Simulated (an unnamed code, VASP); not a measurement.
Two plane-wave programs on Sn3As

```xyz
8
Lattice="6.6540 0.0000 0.0000 -3.3270 5.7625 0.0000 0.0000 0.0000 5.3564" Properties=species:S:1:pos:R:3 pbc="T T T"
Sn    1.7064    0.9852    4.0173
Sn    4.9475    0.9852    4.0173
Sn    3.3270    3.7921    4.0173
Sn    1.6205    4.7773    1.3391
Sn   -1.6205    4.7773    1.3391
Sn    0.0000    1.9704    1.3391
As    3.3270    1.9208    1.3391
As    0.0000    3.8417    4.0173
```

Alike in both runs: functional PBE; k mesh 6 × 6 × 8; occupations gaussian, width 0.1 eV; no spin polarisation.

The unnamed code relaxed the structure, and its values are those at the end. VASP's run is a single point on that final structure, the one shown.

|  | VASP | unnamed code |
| --- | --- | --- |
| version | VASP 6.6.1 | unnamed code |
| potentials or method | VASP PAW PBE potentials, release 64 (Sn_d, As) | scalar-relativistic, plane waves, PAW |
| plane-wave cutoff (eV) | 520 | 420 |
| valence electrons in the cell | 94 | 114 |

|  | VASP | unnamed code | unnamed code less VASP |
| --- | --- | --- | --- |
| gap on the k mesh at the Fermi level (eV) | none | none | - |
| pressure (GPa) | 0.0 | 0.0 | +0.04 |

A gap of «none» marks a metal or a gap that the smearing closes. The functional is the same, so the differences come from potentials, cutoffs and numerics. VASP's potentials hold 94 valence electrons a cell and the unnamed code's 114, so a difference there can come from the potentials and not from the codes.

Cost of the runs:

- unnamed code: 279 s of wall time on 1 thread of an Arm Neoverse V2, started by `dft run input.yaml --threads 1 --pin off --max-ram 2560MiB --backend cpu --events-out ev --progress --plain --runs-dir out`.

Each run was timed once on a shared host, so it is rough. The unnamed code's time covers its whole relaxation, of 8 steps. The unnamed code was a development build. These times show the scale of the cost.
